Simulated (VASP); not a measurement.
# Sn3PbS4 (P4/mmm) in VASP: single point with PBE

Aim: the single point of Sn3PbS4 with PBE.

All numbers are computed with VASP 6.6.1; they aren't measurements. Logs are shortened: lines on timing, memory, paths and dates and some standing lists are left out, and cuts for length are marked.

## Step 1: The cell of the first run

The structure is tetragonal, space group P4/mmm (No. 123). The conventional cell has a = 4.201 Å, b = 4.201 Å, c = 11.881 Å, α = 90.00°, β = 90.00°, γ = 90.00°. Sn (site symmetry 4mm) has 6 S at 2.97 Å within 3.9 Å. Within 3.9 Å of Sn (site symmetry 4/mmm) lie 6 S at 2.97 Å. Within 3.9 Å of Pb (site symmetry 4/mmm) lie 6 S at 2.97 Å. S (site symmetry 4/mmm) has 4 Pb at 2.97 Å and 2 Sn at 2.97 Å within 3.9 Å. Within 3.9 Å of S (site symmetry 4mm) lie 5 Sn at 2.97 Å and 1 Pb at 2.97 Å. Within 3.9 Å of S (site symmetry 4/mmm) lie 6 Sn at 2.97 Å.

## Step 2: Single point, PBE

The input, INCAR:

```
ALGO = Normal ; EDIFF = 1E-6
ENCUT = 500 ; GGA = PE
GGA_COMPAT = F ; ISIF = 2
ISMEAR = 0 ; LASPH = T
LCHARG = F ; LREAL = F
LWAVE = F ; NBANDS = 50
NELM = 120 ; PREC = Accurate
SIGMA = 0.1
```

The input, KPOINTS:

```
k-points
0
Gamma
  4 4 2
```

The input, POSCAR:

```
Sn3PbS4
1.0
    4.2005777100      0.0000000000      0.0000000000
    0.0000000000      4.2005777100      0.0000000000
    0.0000000000      0.0000000000     11.8810279400
Sn Pb S
3 1 4
Direct
    0.0000000000      0.0000000000      0.2500000000
    0.5000000000      0.5000000000      0.5000000000
    0.0000000000      0.0000000000      0.7500000000
    0.5000000000      0.5000000000      0.0000000000
    0.0000000000      0.0000000000      0.0000000000
    0.5000000000      0.5000000000      0.2500000000
    0.0000000000      0.0000000000      0.5000000000
    0.5000000000      0.5000000000      0.7500000000
```

Potentials or basis: VASP PAW PBE potentials, release 64 (Sn_d, Pb_d, S).

Started as:

```sh
$ cat potpaw_PBE.64/Sn_d/POTCAR potpaw_PBE.64/Pb_d/POTCAR potpaw_PBE.64/S/POTCAR > POTCAR
$ mpirun -np 1 vasp_std > vasp.out
```

OUTCAR:

```text
EDIFF = 1E-6
   ENCUT = 500
   GGA = PE
   ISIF = 2
   ISMEAR = 0
   LASPH = T
   LREAL = F
   NELM = 120
   PREC = Accurate

 ion  position               nearest neighbor table
   1  0.000  0.000  0.250-   6 2.97   6 2.97   6 2.97   6 2.97   7 2.97   5 2.97
   2  0.500  0.500  0.500-   7 2.97   7 2.97   7 2.97   7 2.97   8 2.97   6 2.97
   3  0.000  0.000  0.750-   8 2.97   8 2.97   8 2.97   8 2.97   5 2.97   7 2.97
   4  0.500  0.500  0.000-   5 2.97   5 2.97   5 2.97   5 2.97   8 2.97   6 2.97
   5  0.000  0.000  0.000-   4 2.97   4 2.97   4 2.97   4 2.97   1 2.97   3 2.97
   6  0.500  0.500  0.250-   1 2.97   1 2.97   1 2.97   1 2.97   4 2.97   2 2.97
   7  0.000  0.000  0.500-   2 2.97   2 2.97   2 2.97   2 2.97   3 2.97   1 2.97
   8  0.500  0.500  0.750-   3 2.97   3 2.97   3 2.97   3 2.97   4 2.97   2 2.97

  LATTYP: Found a simple tetragonal cell.
 ALAT       =     4.2005777100
 C/A-ratio  =     2.8284271260

  Lattice vectors:

 A1 = (   4.2005777100,   0.0000000000,   0.0000000000)
 A2 = (   0.0000000000,   4.2005777100,   0.0000000000)
 A3 = (   0.0000000000,   0.0000000000,  11.8810279400)

Analysis of symmetry for initial positions (statically):
=====================================================================
 Subroutine PRICEL returns:
 Original cell was already a primitive cell.

 Routine SETGRP: Setting up the symmetry group for a
 simple tetragonal supercell.

 Subroutine GETGRP returns: Found 16 space group operations
 (whereof 16 operations were pure point group operations)
 out of a pool of 16 trial point group operations.

The static configuration has the point symmetry D_4h.

Analysis of symmetry for dynamics (positions and initial velocities):
=====================================================================
 Subroutine PRICEL returns:
 Original cell was already a primitive cell.

 Routine SETGRP: Setting up the symmetry group for a
 simple tetragonal supercell.

 Subroutine GETGRP returns: Found 16 space group operations
 (whereof 16 operations were pure point group operations)
 out of a pool of 16 trial point group operations.

The dynamic configuration has the point symmetry D_4h.

 Subroutine INISYM returns: Found 16 space group operations
 (whereof 16 operations are pure point group operations),
 and found     1 'primitive' translations

----------------------------------------------------------------------------------------

                                     Primitive cell

  volume of cell :     209.6390

  direct lattice vectors                    reciprocal lattice vectors
     4.200577710  0.000000000  0.000000000     0.238062493  0.000000000  0.000000000
     0.000000000  4.200577710  0.000000000     0.000000000  0.238062493  0.000000000
     0.000000000  0.000000000 11.881027940     0.000000000  0.000000000  0.084167801

  length of vectors
     4.200577710  4.200577710 11.881027940     0.238062493  0.238062493  0.084167801

  position of ions in fractional coordinates (direct lattice)
     0.000000000  0.000000000  0.250000000
     0.500000000  0.500000000  0.500000000
     0.000000000  0.000000000  0.750000000
     0.500000000  0.500000000  0.000000000
     0.000000000  0.000000000  0.000000000
     0.500000000  0.500000000  0.250000000
     0.000000000  0.000000000  0.500000000
     0.500000000  0.500000000  0.750000000

  ion indices of the primitive-cell ions
   primitive index   ion index
                 1           1
                 2           2
                 3           3
                 4           4
                 5           5
                 6           6
                 7           7
                 8           8

----------------------------------------------------------------------------------------

 KPOINTS: k-points

Automatic generation of k-mesh.
 Grid dimensions read from file:
 generate k-points for:    4    4    2

 Generating k-lattice:

  Cartesian coordinates                     Fractional coordinates (reciprocal lattice)
     0.059515623  0.000000000  0.000000000     0.250000000  0.000000000  0.000000000
     0.000000000  0.059515623  0.000000000     0.000000000  0.250000000  0.000000000
     0.000000000  0.000000000  0.042083901     0.000000000  0.000000000  0.500000000

  Length of vectors
     0.059515623  0.059515623  0.042083901

  Shift w.r.t. Gamma in fractional coordinates (k-lattice)
     0.000000000  0.000000000  0.000000000

 Subroutine IBZKPT returns following result:
 ===========================================

 Found     12 irreducible k-points:

 Following reciprocal coordinates:
            Coordinates               Weight
  0.000000  0.000000  0.000000      1.000000
  0.250000  0.000000  0.000000      4.000000
  0.500000  0.000000  0.000000      2.000000
  0.250000  0.250000  0.000000      4.000000
  0.500000  0.250000  0.000000      4.000000
  0.500000  0.500000  0.000000      1.000000
  0.000000  0.000000  0.500000      1.000000
  0.250000  0.000000  0.500000      4.000000
  0.500000  0.000000  0.500000      2.000000
  0.250000  0.250000  0.500000      4.000000
  0.500000  0.250000  0.500000      4.000000
  0.500000  0.500000  0.500000      1.000000
   k-points           NKPTS =     12   k-points in BZ     NKDIM =     12   number of bands    NBANDS=     50
   number of dos      NEDOS =    301   number of ions     NIONS =      8
   total plane-waves  NPLWV =  92160
   dimension x,y,z NGX =    32 NGY =   32 NGZ =   90
   dimension x,y,z NGXF=    64 NGYF=   64 NGZF=  180
   ions per type =               3   1   4
   NGX,Y,Z   is equivalent  to a cutoff of  12.66, 12.66, 12.59 a.u.
   NGXF,Y,Z  is equivalent  to a cutoff of  25.33, 25.33, 25.19 a.u.
 SYSTEM =  unknown system
   PREC   = accura    normal or accurate (medium, high low for compatibility)
   ISTART =      0    job   : 0-new  1-cont  2-samecut
   ICHARG =      2    charge: 1-file 2-atom 10-const
   ISPIN  =      1    spin polarized calculation?
   LNONCOLLINEAR =      F non collinear calculations
   LSORBIT =      F    spin-orbit coupling
   LASPH  =      T    aspherical Exc in radial PAW
   ENCUT  =  500.0 eV  36.75 Ry    6.06 a.u.   7.66  7.66 21.66*2*pi/ulx,y,z
   NELM   =    120;   NELMIN=  2; NELMDL= -5     # of ELM steps
   EDIFF  = 0.1E-05   stopping-criterion for ELM
   LREAL  =      F    real-space projection
   EDIFFG = 0.1E-04   stopping-criterion for IOM
   NSW    =      0    number of steps for IOM
   IBRION =     -1    ionic relax: 0-MD 1-quasi-New 2-CG
   NFREE  =      0    steps in history (QN), initial steepest desc. (CG)
   ISIF   =      2    stress and relaxation
   ISYM   =      2    0-nonsym 1-usesym 2-fastsym
   POTIM  = 0.5000    time-step for ionic-motion
   TEBEG  =    0.0;   TEEND  =   0.0 temperature during run
   PSTRESS=    0.0 pullay stress
   NELECT =      80.0000    total number of electrons
   NUPDOWN=      -1.0000    fix difference up-down
   EMIN   =  10.00;   EMAX   =-10.00  energy-range for DOS
   EFERMI =   0.00;   METHOD = LEGACY
   ISMEAR =     0;   SIGMA  =   0.10  broadening in eV -4-tet -1-fermi 0-gaus
   EFERMI_NEDOS =   21; number of points for ismear=-14 and -15
   IALGO  =     38    algorithm
   IMIX   =      4    mixing-type and parameters
     AMIX     =   0.40;   BMIX     =  1.00
     AMIX_MAG =   1.60;   BMIX_MAG =  1.00
  volume/ion in A,a.u.               =      26.20       176.84
  Fermi-wavevector in a.u.,A,eV,Ry     =   1.187447  2.243949 19.184619  1.410030
  Thomas-Fermi vector in A             =   2.323598
   LORBIT       =      0    0 simple, 1 ext, 2 COOP (PROOUT), +10 PAW based schemes
   GGA     = PE    functional components
   LHFCALC =     F    Hartree Fock is set to
   AEXX    =    0.0000 exact exchange contribution
   IVDW    =     0    specifies the selected vdW correction
   LEPSILON=     F    determine dielectric tensor
   LRPA    =     F    only Hartree local field effects (RPA)
 non-spin polarized calculation
 Gauss-broadening in eV      SIGMA  =   0.10
  energy-cutoff  :      500.00
  volume of cell :      209.64
 maximum number of plane-waves:      5372
 NGX is ok and might be reduce to    32

 number of electron      79.9999998 magnetization

 Free energy of the ion-electron system (eV)
  ---------------------------------------------------
  ext. energy  EPLUGINS =         0.00000000
  ---------------------------------------------------
  free energy    TOTEN  =       -34.98722023 eV

  energy without entropy =      -34.97785553  energy(sigma->0) =      -34.98253788

 E-fermi :   5.9427     XC(G=0):  -9.5401

 val. band max:        5.9282632041   @ k =   0.5000   0.0000   0.0000
 cond. band min:       6.1858559926   @ k =   0.5000   0.0000   0.0000
 fundamental gap:      0.2575927885
 Fermi energy:         5.9426578788

 k-point     1 :       0.0000    0.0000    0.0000
  band No.  band energies     occupation
      1     -15.8823      2.00000
      2     -15.8795      2.00000
      3     -15.8792      2.00000
      4     -15.8765      2.00000
      5     -15.8685      2.00000
      6     -15.8685      2.00000
[... 42 lines left out ...]
     49      10.2872      0.00000
     50      10.4701      0.00000

 k-point     2 :       0.2500    0.0000    0.0000
  band No.  band energies     occupation
      1     -15.8792      2.00000
      2     -15.8767      2.00000
      3     -15.8715      2.00000
      4     -15.8703      2.00000
      5     -15.8691      2.00000
      6     -15.8690      2.00000
[... 42 lines left out ...]
     49       8.8513      0.00000
     50       9.4974      0.00000

 k-point     3 :       0.5000    0.0000    0.0000
  band No.  band energies     occupation
      1     -15.8769      2.00000
      2     -15.8757      2.00000
      3     -15.8716      2.00000
      4     -15.8707      2.00000
      5     -15.8704      2.00000
      6     -15.8689      2.00000
[... 42 lines left out ...]
     49       7.7182      0.00000
     50       7.9746      0.00000

 k-point     4 :       0.2500    0.2500    0.0000
  band No.  band energies     occupation
      1     -15.8751      2.00000
      2     -15.8723      2.00000
      3     -15.8711      2.00000
      4     -15.8710      2.00000
      5     -15.8692      2.00000
      6     -15.8688      2.00000
[... 42 lines left out ...]
     49      10.1004      0.00000
     50      10.1382      0.00000

 k-point     5 :       0.5000    0.2500    0.0000
  band No.  band energies     occupation
      1     -15.8780      2.00000
      2     -15.8769      2.00000
      3     -15.8731      2.00000
      4     -15.8719      2.00000
      5     -15.8708      2.00000
      6     -15.8703      2.00000
[... 42 lines left out ...]
     49       9.5788      0.00000
     50       9.6041      0.00000

 k-point     6 :       0.5000    0.5000    0.0000
  band No.  band energies     occupation
      1     -15.8861      2.00000
      2     -15.8834      2.00000
      3     -15.8739      2.00000
      4     -15.8737      2.00000
      5     -15.8737      2.00000
      6     -15.8702      2.00000
[... 42 lines left out ...]
     49      10.9060      0.00000
     50      10.9183      0.00000

 k-point     7 :       0.0000    0.0000    0.5000
  band No.  band energies     occupation
      1     -15.8813      2.00000
      2     -15.8794      2.00000
      3     -15.8792      2.00000
      4     -15.8777      2.00000
      5     -15.8685      2.00000
      6     -15.8685      2.00000
[... 42 lines left out ...]
     49      10.2106      0.00000
     50      10.2153      0.00000

 k-point     8 :       0.2500    0.0000    0.5000
  band No.  band energies     occupation
      1     -15.8784      2.00000
      2     -15.8773      2.00000
      3     -15.8712      2.00000
      4     -15.8708      2.00000
      5     -15.8694      2.00000
      6     -15.8689      2.00000
[... 42 lines left out ...]
     49       9.0393      0.00000
     50       9.3269      0.00000

 k-point     9 :       0.5000    0.0000    0.5000
  band No.  band energies     occupation
      1     -15.8763      2.00000
      2     -15.8762      2.00000
      3     -15.8715      2.00000
      4     -15.8708      2.00000
      5     -15.8704      2.00000
      6     -15.8689      2.00000
[... 42 lines left out ...]
     49       8.7783      0.00000
     50       8.8280      0.00000

 k-point    10 :       0.2500    0.2500    0.5000
  band No.  band energies     occupation
      1     -15.8744      2.00000
      2     -15.8727      2.00000
      3     -15.8711      2.00000
      4     -15.8708      2.00000
      5     -15.8697      2.00000
      6     -15.8690      2.00000
[... 42 lines left out ...]
     49       9.6236      0.00000
     50       9.6522      0.00000

 k-point    11 :       0.5000    0.2500    0.5000
  band No.  band energies     occupation
      1     -15.8780      2.00000
      2     -15.8770      2.00000
      3     -15.8723      2.00000
      4     -15.8720      2.00000
      5     -15.8708      2.00000
      6     -15.8705      2.00000
[... 42 lines left out ...]
     49       9.7020      0.00000
     50       9.7544      0.00000

 k-point    12 :       0.5000    0.5000    0.5000
  band No.  band energies     occupation
      1     -15.8861      2.00000
      2     -15.8834      2.00000
      3     -15.8737      2.00000
      4     -15.8737      2.00000
      5     -15.8731      2.00000
      6     -15.8702      2.00000
[... 42 lines left out ...]
     49      10.6963      0.00000
     50      10.7394      0.00000

------------------------ aborting loop because EDIFF is reached ----------------------------------------

  FORCE on cell =-STRESS in cart. coord.  units (eV):
  Direction    XX          YY          ZZ          XY          YZ          ZX
  --------------------------------------------------------------------------------------
  -------------------------------------------------------------------------------------
  Total       -2.0414601     -2.0414601     -2.1852042      0.0000000      0.0000000      0.0000000
  in kB      -15.6019692    -15.6019692    -16.7005414      0.0000000      0.0000000      0.0000000
  external PRESSURE =     -15.9681599 kB  Pullay stress =       0.0000000 kB

 VOLUME and BASIS-vectors are now :
 -----------------------------------------------------------------------------
  energy-cutoff  :      500.00
  volume of cell :      209.64
      direct lattice vectors                 reciprocal lattice vectors
     4.200577710  0.000000000  0.000000000     0.238062493  0.000000000  0.000000000
     0.000000000  4.200577710  0.000000000     0.000000000  0.238062493  0.000000000
     0.000000000  0.000000000 11.881027940     0.000000000  0.000000000  0.084167801

 POSITION                                       TOTAL-FORCE (eV/Angst)
 -----------------------------------------------------------------------------------
      0.00000      0.00000      2.97026        -0.000000      0.000000      0.012092
      2.10029      2.10029      5.94051        -0.000000      0.000000     -0.000000
      0.00000      0.00000      8.91077         0.000000     -0.000000     -0.012092
      2.10029      2.10029      0.00000        -0.000000      0.000000     -0.000000
      0.00000      0.00000      0.00000        -0.000000      0.000000     -0.000000
      2.10029      2.10029      2.97026        -0.000000      0.000000      0.208567
      0.00000      0.00000      5.94051        -0.000000      0.000000     -0.000000
      2.10029      2.10029      8.91077        -0.000000     -0.000000     -0.208567
 -----------------------------------------------------------------------------------
    total drift:                                0.000000     -0.000000     -0.000000

  FREE ENERGIE OF THE ION-ELECTRON SYSTEM (eV)
  ---------------------------------------------------
  free  energy   TOTEN  =       -34.9872202273 eV

  energy  without entropy=      -34.9778555257  energy(sigma->0) =      -34.98253788
```

Run time: 2.4 min. Hardware: 1 thread of Intel Xeon (Emerald Rapids), shared host; peak memory 0.35 GiB.

What came out:

- Free energy: -34.9872 eV
- Pressure: -1.6 GPa
- Largest force: 0.209 eV/Å
- Band gap on the k mesh: 0.01 eV

Forces in eV/Å, atoms in the order of the input:
```
Sn   0.000  0.000  0.012
Sn   0.000  0.000  0.000
Sn   0.000  0.000 -0.012
Pb   0.000  0.000  0.000
S    0.000  0.000  0.000
S    0.000  0.000  0.209
S    0.000  0.000  0.000
S    0.000  0.000 -0.209
```

Levels at points of the mesh, in eV from the valence-band top:
| k point | band 38 | band 39 | band 40 | band 41 | band 42 | band 43 |
| --- | --- | --- | --- | --- | --- | --- |
| (0.00, 0.00, 0.00) | -2.47 | -1.94 | -1.81 | 1.87 | 2.00 | 3.25 |
| (0.50, 0.00, 0.00) | -0.77 | -0.03 | 0.00 | 0.01 | 0.27 | 0.97 |
| (0.50, 0.50, 0.00) | -3.73 | -1.26 | -1.18 | 1.57 | 1.75 | 3.27 |
| (0.00, 0.00, 0.50) | -2.67 | -1.64 | -1.58 | 2.42 | 2.59 | 3.39 |
| (0.50, 0.00, 0.50) | -0.49 | -0.49 | -0.48 | 0.53 | 0.54 | 0.54 |
| (0.50, 0.50, 0.50) | -2.60 | -2.58 | -2.57 | 3.33 | 3.34 | 3.36 |

Caveat: the smearing spreads over this small gap; spin-orbit coupling is left out, which moves the levels of the heavy elements. A k mesh can miss the band edges.

The gap in the log of VASP goes by the Fermi energy; the results here count the filled bands.